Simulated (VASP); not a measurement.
# Ru: single point with PBE

Ru:

```
CELL_PARAMETERS angstrom
2.72116 0.00000 0.00000
-1.36058 2.35660 0.00000
0.00000 0.00000 4.29600
ATOMIC_POSITIONS crystal
Ru 0.33333 0.66667 0.25000
Ru 0.66667 0.33333 0.75000
```

- Program: VASP 6.6.1
- Task: single point
- Functional: PBE
- Potentials or basis: VASP PAW PBE potentials, release 64 (Ru_pv)
- Cutoff: 500 eV
- k mesh: 18 × 18 × 10
- Occupations: fermi-dirac, width 0.1 eV
- Spin: no spin polarisation

| Item | Value |
| --- | --- |
| Pressure | -0.1 GPa |
| Band gap on the k mesh | zero (bands 14 and 15 overlap by 3.06 eV) |

Levels at points of the mesh, in eV from the Fermi level:
```csv
k point,band 10,band 11,band 12,band 13,band 14,band 15,band 16,band 17,band 18,band 19
"(0.00, 0.00, 0.00)",-2.55,-2.35,-1.88,-1.88,-1.38,-1.38,1.15,1.15,1.30,10.15
"(0.50, 0.00, 0.00)",-2.97,-2.03,-1.78,-1.49,1.37,1.78,1.87,3.97,6.01,10.43
"(0.00, 0.00, 0.50)",-2.72,-2.72,-2.72,-2.66,-2.66,0.52,0.52,0.52,0.52,10.43
"(0.50, 0.00, 0.50)",-4.43,-1.05,-1.05,0.43,0.43,1.62,1.62,3.33,3.33,10.35
```

Wall time 110 s on 1 thread of Intel Xeon 8481C, on a shared host, peak memory 0.21 GiB.
